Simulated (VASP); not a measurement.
A run of VASP 6.6.1:

The input INCAR:

```
PREC = Accurate
ENCUT = 520
EDIFF = 1E-7
ISMEAR = -1
SIGMA = 0.01
LREAL = Auto
LASPH = T
NELM = 60
ALGO = Normal
ISIF = 2
LWAVE = F
LCHARG = T
GGA = PE
LELF = T
LVHAR = T
NELECT = 216.0
NBANDS = 138
```

The input KPOINTS:

```
Automatic mesh
0
Gamma
  3 3 3
```

File POSCAR:

```
Al26N27
1.0
    0.0000000000      5.9070000000      5.9070000000
    5.9070000000      0.0000000000      5.9070000000
    5.9070000000      5.9070000000      0.0000000000
Al N
26 27
Direct
    0.0000000000      0.0000000000      0.3238289345
    0.0000000000      0.0000000000      0.6761710655
    0.0000000000      0.3238289345      0.0000000000
   -0.0014654322      0.3338218107      0.3338218107
    0.0000000000      0.3238289345      0.6761710655
    0.0000000000      0.6761710655      0.0000000000
    0.0000000000      0.6761710655      0.3238289345
    0.0014654322      0.6661781893      0.6661781893
    0.3238289345      0.0000000000      0.0000000000
    0.3338218107     -0.0014654322      0.3338218107
    0.3238289345      0.0000000000      0.6761710655
    0.3338218107      0.3338218107     -0.0014654322
    0.3338218107      0.3338218107      0.3338218107
    0.3327699162      0.3327699162      0.6672300838
    0.3238289345      0.6761710655      0.0000000000
    0.3327699162      0.6672300838      0.3327699162
    0.3327699162      0.6672300838      0.6672300838
    0.6761710655      0.0000000000      0.0000000000
    0.6761710655      0.0000000000      0.3238289345
    0.6661781893      0.0014654322      0.6661781893
    0.6761710655      0.3238289345      0.0000000000
    0.6672300838      0.3327699162      0.3327699162
    0.6672300838      0.3327699162      0.6672300838
    0.6661781893      0.6661781893      0.0014654322
    0.6672300838      0.6672300838      0.3327699162
    0.6661781893      0.6661781893      0.6661781893
    0.1671562021      0.1671562021      0.1671562021
    0.1671562021      0.1671562021      0.4985313938
    0.1738722614      0.1738722614      0.8261277386
    0.1671562021      0.4985313938      0.1671562021
    0.1655647188      0.5000000000      0.5000000000
    0.1655647188      0.5000000000      0.8344352812
    0.1738722614      0.8261277386      0.1738722614
    0.1655647188      0.8344352812      0.5000000000
    0.1738722614      0.8261277386      0.8261277386
    0.4985313938      0.1671562021      0.1671562021
    0.5000000000      0.1655647188      0.5000000000
    0.5000000000      0.1655647188      0.8344352812
    0.5000000000      0.5000000000      0.1655647188
    0.5000000000      0.5000000000      0.5000000000
    0.5000000000      0.5000000000      0.8344352812
    0.5000000000      0.8344352812      0.1655647188
    0.5000000000      0.8344352812      0.5000000000
    0.5014686062      0.8328437979      0.8328437979
    0.8261277386      0.1738722614      0.1738722614
    0.8344352812      0.1655647188      0.5000000000
    0.8261277386      0.1738722614      0.8261277386
    0.8344352812      0.5000000000      0.1655647188
    0.8344352812      0.5000000000      0.5000000000
    0.8328437979      0.5014686062      0.8328437979
    0.8261277386      0.8261277386      0.1738722614
    0.8328437979      0.8328437979      0.5014686062
    0.8328437979      0.8328437979      0.8328437979
```

Potentials or basis: VASP PAW PBE potentials, release 64 (Al, N).

The run is started by

```bash
$ cat potpaw_PBE.64/Al/POTCAR potpaw_PBE.64/N/POTCAR > POTCAR
$ mpirun -np 1 vasp_std > vasp.out
```

Hardware: 1 thread of Intel(R) Xeon(R) Platinum 8559C (Emerald Rapids) (shared host).

How long does it take, and how much memory?

Run time: 9.2 min on 1 thread of Intel(R) Xeon(R) Platinum 8559C (Emerald Rapids), on a shared host, peak memory 0.61 GiB. Counts: scf iterations 17, k points 4.
